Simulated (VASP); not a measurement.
# C (I4_1/amd) in VASP: single point with r2SCAN

Aim: the single point of C with r2SCAN.

Program: VASP 6.6.1. These are calculated values, not measurements. Logs are shortened: lines on timing, memory, paths and dates and some standing lists are left out, and cuts for length are marked.

## (1) The cell of the first run

The structure is tetragonal, space group I4_1/amd (No. 141). The conventional cell has a = 2.517 Å, b = 2.517 Å, c = 3.441 Å, α = 90.00°, β = 90.00°, γ = 90.00°. C (site symmetry -4m2) has 4 C at 1.52 Å within 2.0 Å.

## (2) Single point, r2SCAN (uniaxial x strain -3.3%)

File POSCAR:

```
C
1.0
    0.0000000000      1.7801241411      1.7801241411
    1.7206679948      0.0000000000      1.7801241411
    1.7206679948      1.7801241411      0.0000000000
C
2
Direct
    0.0000000000      0.0000000000      0.0000000000
    0.2500000000      0.2500000000      0.2500000000
```

File INCAR.step1:

```
ALGO = Normal ; EDIFF = 1E-5
ENCUT = 1430 ; GGA = PE
GGA_COMPAT = False ; ISMEAR = 0
LASPH = True ; LCHARG = False
LREAL = False ; LWAVE = True
NBANDS = 11 ; NELM = 120
PREC = Accurate ; SIGMA = 0.01
```

File INCAR.step2:

```
ALGO = Normal ; EDIFF = 1E-6
ENCUT = 1430 ; GGA_COMPAT = False
ISIF = 2 ; ISMEAR = 0
ISTART = 1 ; LASPH = True
LCHARG = False ; LMIXTAU = True
LREAL = False ; LWAVE = False
METAGGA = R2SCAN ; NBANDS = 11
NELM = 120 ; PREC = Accurate
SIGMA = 0.01
```

File KPOINTS:

```
k-points
0
Gamma
  12 12 12
```

Potentials or basis: VASP PAW PBE potentials, release 64 (C_h).

Run with:

```
$ cat potpaw_PBE.64/C_h/POTCAR > POTCAR
$ cp INCAR.step1 INCAR
$ mpirun -np 1 vasp_std > vasp.out
$ cp INCAR.step2 INCAR
$ mpirun -np 1 vasp_std > vasp.out
```

OUTCAR:

```text
EDIFF = 1E-6
   ENCUT = 1430
   ISIF = 2
   ISMEAR = 0
   ISTART = 1
   LASPH = True
   LREAL = False
   METAGGA = R2SCAN
   NELM = 120
   PREC = Accurate

 ion  position               nearest neighbor table
   1  0.000  0.000  0.000-
   2  0.250  0.250  0.250-

  LATTYP: Found a body centered tetragonal cell.
 ALAT       =     2.5174757031
 C/A-ratio  =     1.3669788294

  Lattice vectors:

 A1 = (  -1.7206679948,   0.0000000000,  -1.7801241411)
 A2 = (  -1.7206679948,   0.0000000000,   1.7801241411)
 A3 = (   1.7206679948,   1.7801241411,   0.0000000000)

Analysis of symmetry for initial positions (statically):
=====================================================================
 Subroutine PRICEL returns:
 Original cell was already a primitive cell.

 Routine SETGRP: Setting up the symmetry group for a
 body centered tetragonal supercell.

 Subroutine GETGRP returns: Found 16 space group operations
 (whereof  8 operations were pure point group operations)
 out of a pool of 16 trial point group operations.

The static configuration has the point symmetry D_2d.
 The point group associated with its full space group is D_4h.

Analysis of symmetry for dynamics (positions and initial velocities):
=====================================================================
 Subroutine PRICEL returns:
 Original cell was already a primitive cell.

 Routine SETGRP: Setting up the symmetry group for a
 body centered tetragonal supercell.

 Subroutine GETGRP returns: Found 16 space group operations
 (whereof  8 operations were pure point group operations)
 out of a pool of 16 trial point group operations.

The dynamic configuration has the point symmetry D_2d.
 The point group associated with its full space group is D_4h.

 Subroutine INISYM returns: Found 16 space group operations
 (whereof  8 operations are pure point group operations),
 and found     1 'primitive' translations

----------------------------------------------------------------------------------------

                                     Primitive cell

  volume of cell :      10.9050

  direct lattice vectors                    reciprocal lattice vectors
     0.000000000  1.780124141  1.780124141    -0.290584820  0.280879287  0.280879287
     1.720667995  0.000000000  1.780124141     0.290584820 -0.280879287  0.280879287
     1.720667995  1.780124141  0.000000000     0.290584820  0.280879287 -0.280879287

  length of vectors
     2.517475703  2.475790845  2.475790845     0.492164491  0.492164491  0.492164491

  position of ions in fractional coordinates (direct lattice)
     0.000000000  0.000000000  0.000000000
     0.250000000  0.250000000  0.250000000

  ion indices of the primitive-cell ions
   primitive index   ion index
                 1           1
                 2           2

----------------------------------------------------------------------------------------

 KPOINTS: k-points

Automatic generation of k-mesh.
 Grid dimensions read from file:
 generate k-points for:   12   12   12

 Generating k-lattice:

  Cartesian coordinates                     Fractional coordinates (reciprocal lattice)
    -0.024215402  0.023406607  0.023406607     0.083333333  0.000000000  0.000000000
     0.024215402 -0.023406607  0.023406607     0.000000000  0.083333333  0.000000000
     0.024215402  0.023406607 -0.023406607     0.000000000  0.000000000  0.083333333

  Length of vectors
     0.041013708  0.041013708  0.041013708

  Shift w.r.t. Gamma in fractional coordinates (k-lattice)
     0.000000000  0.000000000  0.000000000

 Subroutine IBZKPT returns following result:
 ===========================================

 Found    163 irreducible k-points:

 Following reciprocal coordinates:
            Coordinates               Weight
  0.000000  0.000000  0.000000      1.000000
  0.083333  0.000000  0.000000      8.000000
  0.166667 -0.000000 -0.000000      8.000000
  0.250000  0.000000  0.000000      8.000000
  0.333333  0.000000  0.000000      8.000000
  0.416667 -0.000000 -0.000000      8.000000
[... 16 lines left out ...]
  0.500000  0.166667  0.000000     16.000000
 -0.416667  0.166667  0.000000     16.000000
 [... further k-points ...]
   k-points           NKPTS =    163   k-points in BZ     NKDIM =    163   number of bands    NBANDS=     11
   number of dos      NEDOS =    301   number of ions     NIONS =      2
   total plane-waves  NPLWV =  32768
   dimension x,y,z NGX =    32 NGY =   32 NGZ =   32
   dimension x,y,z NGXF=    64 NGYF=   64 NGZF=   64
   ions per type =               2
   NGX,Y,Z   is equivalent  to a cutoff of  21.13, 21.49, 21.49 a.u.
   NGXF,Y,Z  is equivalent  to a cutoff of  42.26, 42.98, 42.98 a.u.
 SYSTEM =  unknown system
   PREC   = accura    normal or accurate (medium, high low for compatibility)
   ISTART =      1    job   : 0-new  1-cont  2-samecut
   ICHARG =      0    charge: 1-file 2-atom 10-const
   ISPIN  =      1    spin polarized calculation?
   LNONCOLLINEAR =      F non collinear calculations
   LSORBIT =      F    spin-orbit coupling
   LASPH  =      T    aspherical Exc in radial PAW
   ENCUT  = 1430.0 eV 105.10 Ry   10.25 a.u.   7.76  7.63  7.63*2*pi/ulx,y,z
   NELM   =    120;   NELMIN=  2; NELMDL=  0     # of ELM steps
   EDIFF  = 0.1E-05   stopping-criterion for ELM
   LREAL  =      F    real-space projection
   EDIFFG = 0.1E-04   stopping-criterion for IOM
   NSW    =      0    number of steps for IOM
   IBRION =     -1    ionic relax: 0-MD 1-quasi-New 2-CG
   NFREE  =      0    steps in history (QN), initial steepest desc. (CG)
   ISIF   =      2    stress and relaxation
   ISYM   =      2    0-nonsym 1-usesym 2-fastsym
   POTIM  = 0.5000    time-step for ionic-motion
   TEBEG  =    0.0;   TEEND  =   0.0 temperature during run
   PSTRESS=    0.0 pullay stress
   NELECT =       8.0000    total number of electrons
   NUPDOWN=      -1.0000    fix difference up-down
   EMIN   =  10.00;   EMAX   =-10.00  energy-range for DOS
   EFERMI =   0.00;   METHOD = LEGACY
   ISMEAR =     0;   SIGMA  =   0.01  broadening in eV -4-tet -1-fermi 0-gaus
   EFERMI_NEDOS =   21; number of points for ismear=-14 and -15
   IALGO  =     38    algorithm
   IMIX   =      4    mixing-type and parameters
     AMIX     =   0.40;   BMIX     =  1.00
     AMIX_MAG =   1.60;   BMIX_MAG =  1.00
  volume/ion in A,a.u.               =       5.45        36.80
  Fermi-wavevector in a.u.,A,eV,Ry     =   1.476485  2.790151 29.660796  2.180007
  Thomas-Fermi vector in A             =   2.591006
   LORBIT       =      0    0 simple, 1 ext, 2 COOP (PROOUT), +10 PAW based schemes
   METAGGA = R2SCAN    functional components
   LHFCALC =     F    Hartree Fock is set to
   AEXX    =    0.0000 exact exchange contribution
   IVDW    =     0    specifies the selected vdW correction
   LEPSILON=     F    determine dielectric tensor
   LRPA    =     F    only Hartree local field effects (RPA)
 non-spin polarized calculation
 Gauss-broadening in eV      SIGMA  =   0.01
  energy-cutoff  :     1430.00
  volume of cell :       10.91
 maximum number of plane-waves:      1355
   NGX = 15   NGY = 15   NGZ = 15

 number of electron       8.0000000 magnetization

 Free energy of the ion-electron system (eV)
  ---------------------------------------------------
  ext. energy  EPLUGINS =         0.00000000
  ---------------------------------------------------
  free energy    TOTEN  =       -19.67850930 eV

  energy without entropy =      -19.67850930  energy(sigma->0) =      -19.67850930

 E-fermi :  12.0313     XC(G=0): -14.4881

 val. band max:       11.8926975592   @ k =   0.0000   0.0000   0.0000
 cond. band min:      15.4460951288   @ k =   0.0000   0.3333   0.3333
 fundamental gap:      3.5533975696
 Fermi energy:        12.0312955421

 k-point     1 :       0.0000    0.0000    0.0000
  band No.  band energies     occupation
      1     -11.6818      2.00000
      2      11.3607      2.00000
      3      11.3607      2.00000
      4      11.8927      2.00000
      5      17.2332      0.00000
      6      17.6955      0.00000
      7      17.6955      0.00000
      8      26.3328      0.00000
      9      32.5051      0.00000
     10      38.4063      0.00000
     11      40.2334      0.00000

 k-point     2 :       0.0833    0.0000    0.0000
  band No.  band energies     occupation
      1     -11.4755      2.00000
      2      10.1527      2.00000
      3      10.9944      2.00000
      4      11.4049      2.00000
      5      17.7455      0.00000
      6      18.1531      0.00000
      7      18.4680      0.00000
      8      26.5064      0.00000
      9      32.8539      0.00000
     10      36.5508      0.00000
     11      37.6242      0.00000

 k-point     3 :       0.1667   -0.0000   -0.0000
  band No.  band energies     occupation
      1     -10.8590      2.00000
      2       7.4258      2.00000
      3      10.1947      2.00000
      4      10.6316      2.00000
      5      18.7477      0.00000
      6      19.1247      0.00000
      7      19.7404      0.00000
      8      27.0009      0.00000
      9      33.5601      0.00000
     10      35.0639      0.00000
     11      35.9009      0.00000

 k-point     4 :       0.2500    0.0000    0.0000
  band No.  band energies     occupation
      1      -9.8413      2.00000
      2       4.3595      2.00000
      3       9.3649      2.00000
      4       9.8719      2.00000
      5      19.6282      0.00000
      6      19.9712      0.00000
      7      20.7200      0.00000
      8      27.6806      0.00000
      9      33.9148      0.00000
     10      34.8913      0.00000
     11      35.4879      0.00000
[... 239 lines left out ...]
 k-point    22 :       0.4167    0.1667    0.0000
  band No.  band energies     occupation
      1      -7.2625      2.00000
      2       0.9814      2.00000
      3       6.6362      2.00000
      4       7.2964      2.00000
      5      18.9449      0.00000
      6      22.9651      0.00000
      7      24.1030      0.00000
      8      25.5134      0.00000
      9      34.2633      0.00000
     10      35.7043      0.00000
     11      40.7047      0.00000

 k-point    23 :       0.5000    0.1667    0.0000
  band No.  band energies     occupation
      1      -5.5684      2.00000
      2      -1.4353      2.00000
      3       5.8738      2.00000
      4       7.3788      2.00000
      5      19.3928      0.00000
      6      22.8123      0.00000
      7      24.0632      0.00000
      8      27.3357      0.00000
      9      33.2685      0.00000
     10      37.3352      0.00000
     11      40.0151      0.00000

 k-point    24 :      -0.4167    0.1667    0.0000
  band No.  band energies     occupation
      1      -5.0322      2.00000
      2      -2.0787      2.00000
      3       5.3648      2.00000
      4       7.7882      2.00000
      5      19.8871      0.00000
      6      22.3959      0.00000
      7      23.8765      0.00000
      8      28.5126      0.00000
      9      32.6552      0.00000
     10      37.3554      0.00000
     11      38.2753      0.00000

 [... further k-points ...]
[... 5 lines left out ...]
  --------------------------------------------------------------------------------------
  -------------------------------------------------------------------------------------
  Total        2.6002563      0.2997382      0.2997382      0.0000000      0.0000000     -0.0000000
  in kB      382.0314245     44.0377436     44.0377436      0.0000000      0.0000000     -0.0000000
  external PRESSURE =     156.7023039 kB  Pullay stress =       0.0000000 kB

 VOLUME and BASIS-vectors are now :
 -----------------------------------------------------------------------------
  energy-cutoff  :     1430.00
  volume of cell :       10.91
      direct lattice vectors                 reciprocal lattice vectors
     0.000000000  1.780124141  1.780124141    -0.290584820  0.280879287  0.280879287
     1.720667995  0.000000000  1.780124141     0.290584820 -0.280879287  0.280879287
     1.720667995  1.780124141  0.000000000     0.290584820  0.280879287 -0.280879287

 POSITION                                       TOTAL-FORCE (eV/Angst)
 -----------------------------------------------------------------------------------
      0.00000      0.00000      0.00000         0.000000      0.000000     -0.000000
      0.86033      0.89006      0.89006         0.000000     -0.000000      0.000000
 -----------------------------------------------------------------------------------
    total drift:                               -0.000000      0.000000      0.000000

  FREE ENERGIE OF THE ION-ELECTRON SYSTEM (eV)
  ---------------------------------------------------
  free  energy   TOTEN  =       -19.6785092964 eV

  energy  without entropy=      -19.6785092964  energy(sigma->0) =      -19.67850930
```

Wall time 89 s (1 thread of Intel Xeon 6975P-C (Granite Rapids), shared host); peak memory 0.22 GiB.

What came out:

```yaml
Free_energy: -19.6785 eV
Pressure: 15.7 GPa
Band_gap_on_the_k_mesh: 3.55 eV (least direct gap 5.34 eV)
```

Stress tensor (GPa, compression positive):
```
38.20  0.00  0.00
 0.00  4.40  0.00
 0.00  0.00  4.40
```

Levels at points of the mesh, in eV from the valence-band top:
```csv
k point,band 1,band 2,band 3,band 4,band 5,band 6,band 7,band 8,band 9
"(0.00, 0.00, 0.00)",-23.57,-0.53,-0.53,0.00,5.34,5.80,5.80,14.44,20.61
"(0.50, 0.00, 0.00)",-17.39,-14.83,-3.75,-3.11,8.41,8.56,9.84,16.78,23.42
"(0.50, 0.50, 0.00)",-14.39,-14.39,-7.06,-7.06,5.06,5.06,18.07,18.07,24.82
"(0.00, 0.50, 0.50)",-13.83,-13.83,-7.60,-7.60,4.20,4.20,18.31,18.31,25.39
```

Caveat: the cell differs from its parent crystal (uniaxial x strain -3.3%); the stress differs along the axes, from 4 to 38 GPa; the PAW data sets were made with another functional, which shifts forces and pressure a little.
